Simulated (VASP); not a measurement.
A run of VASP 6.6.1:

File INCAR:

```
SYSTEM = HPt16
PREC     = Accurate       ! precision mode
ENCUT    = 520            ! plane-wave cutoff, eV
EDIFF    = 1E-7           ! SCF threshold, eV
ISMEAR   = 0              ! smearing method
SIGMA    = 0.1            ! smearing width, eV
LREAL    = Auto         
LASPH    = .True.         ! aspherical terms in the spheres
NELM     = 100            ! most SCF steps
ALGO     = Normal         ! electronic algorithm
ISIF     = 2              ! what is computed and relaxed
LWAVE    = .False.        ! write WAVECAR
LCHARG   = .False.        ! write CHGCAR
GGA      = PE             ! functional
NBANDS   = 94             ! bands
LUSENCCL = .False.
```

KPOINTS

```
Automatic mesh
0
Gamma
  6 6 1
  0 0 0
```

POSCAR

```
HPt16
1.0
    5.5493740200      0.0000000000      0.0000000000
    2.7746870100      4.8058988800      0.0000000000
    0.0000000000      0.0000000000     19.7965673700
Pt H
16 1
Direct
    0.0000000000      0.0000000000      0.3283397510
    0.5000000000      0.0000000000      0.3283397510
    0.0000000000      0.5000000000      0.3283397510
    0.5000000000      0.5000000000      0.3283397510
    0.1666666667      0.1666666667      0.4427799170
    0.6666666667      0.1666666667      0.4427799170
    0.1666666667      0.6666666667      0.4427799170
    0.6666666667      0.6666666667      0.4427799170
    0.8333333333      0.3333333333      0.5572200830
    0.3333333333      0.3333333333      0.5572200830
    0.8333333333      0.8333333333      0.5572200830
    0.3333333333      0.8333333333      0.5572200830
    0.0000000000      0.0000000000      0.6716602490
    0.5000000000      0.0000000000      0.6716602490
    0.0000000000      0.5000000000      0.6716602490
    0.5000000000      0.5000000000      0.6716602490
    0.0000000000      0.0833333333      0.6943914626
```

Potentials or basis: VASP PAW PBE potentials, release 64 (Pt, H).

Command:

```console
$ cat potpaw_PBE.64/Pt/POTCAR potpaw_PBE.64/H/POTCAR > POTCAR
$ mpirun -np 1 vasp_std > vasp.out
```

Hardware: 1 × NVIDIA H100 80GB with 1 thread of AMD EPYC 7R13 Processor (Zen 3) (shared host).

Task: Estimate the wall time of this run.

Result: Run time: 4.5 min on 1 × NVIDIA H100 80GB with 1 thread of AMD EPYC 7R13 Processor (Zen 3), on a shared host, peak memory 1.9 GiB. Counts: scf iterations 40, k points 20.
